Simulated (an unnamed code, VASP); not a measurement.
## One calculation of Sr2MgTe3, two programs

File INCAR:

```
SYSTEM = Sr2MgTe3
PREC = Accurate
ENCUT = 520
EDIFF = 1E-7
ISMEAR = 0
SIGMA = 0.01
LREAL = .False.
LASPH = .True.
NELM = 60
ALGO = Normal
ISIF = 2
LWAVE = .False.
LCHARG = .True.
GGA = PE
LELF = .True.
LVHAR = .True.
NBANDS = 29
```

File KPOINTS:

```
regular mesh
0
Gamma
  6 6 6
  0 0 0
```

The input POSCAR:

```
Sr2MgTe3
1.0
   -2.2947243612      2.2947243612      9.5409958074
    2.2947243612     -2.2947243612      9.5409958074
    2.2947243612      2.2947243612     -9.5409958074
Mg Te Sr
1 3 2
Direct
    0.0000000000      0.0000000000      0.0000000000
    0.8428639290      0.8428639290      0.0000000000
    0.1571360710      0.1571360710      0.0000000000
    0.5000000000      0.5000000000      0.0000000000
    0.3337821982      0.3337821982      0.0000000000
    0.6662178018      0.6662178018      0.0000000000
```

Input for the unnamed code:

```yaml
crystal:
  lattice:
    - [-2.2947243612, 2.2947243612, 9.5409958074]
    - [2.2947243612, -2.2947243612, 9.5409958074]
    - [2.2947243612, 2.2947243612, -9.5409958074]
  atoms:
    - { symbol: Mg, position: [0.0, 0.0, 0.0] }
    - { symbol: Te, position: [0.842863929, 0.842863929, 0.0] }
    - { symbol: Sr, position: [0.3337821982, 0.3337821982, 0.0] }
    - { symbol: Te, position: [0.157136071, 0.157136071, 0.0] }
    - { symbol: Sr, position: [0.6662178018, 0.6662178018, 0.0] }
    - { symbol: Te, position: [0.5, 0.5, 0.0] }
kpoints:
  mp_grid: { grid: [6, 6, 6] }
hamiltonian:
  xc: pbe
scf:
  occupations: { method: fixed }
  n_extra_bands: 5
output:
  forces: true
  stress: true
  eigenvalues: true
```

Alike in both runs: task single point; functional PBE; k mesh 6 × 6 × 6; no spin polarisation.

|  | VASP | unnamed code |
| --- | --- | --- |
| version | VASP 6.6.1 | unnamed code |
| potentials or method | VASP PAW PBE potentials, release 64 (Mg, Te, Sr_sv) | plane waves, PAW |
| plane-wave cutoff (eV) | 520 | 420 |
| occupations | gaussian, width 0.01 eV | fixed |
| valence electrons in the cell | 40 | 78 |

The unnamed code gave:

```
gap on the k mesh at the Fermi level (eV) : 1.50
pressure (GPa)                            : 1.1
rms of the force components (eV/Å)        : 0.017
```

Task: What did VASP give for the same quantities?

Result: gap on the k mesh at the Fermi level (eV): 1.48; pressure (GPa): 1.2; rms of the force components (eV/Å): 0.019.

VASP's potentials hold 40 valence electrons a cell and the unnamed code's 78, so a difference there can come from the potentials and not from the codes.

Spin-orbit coupling is off throughout.

Cost of the runs:

- unnamed code: 7 s of wall time on 2 threads of an Arm Neoverse V1, started by `dft run input.yaml --threads 2 --pin off --max-ram 3686MiB --backend cpu --events-out ev --progress --plain --runs-dir out`.

Each run was timed once on a shared host, so it is rough. A run may also have computed things that aren't shown. The unnamed code was a development build.
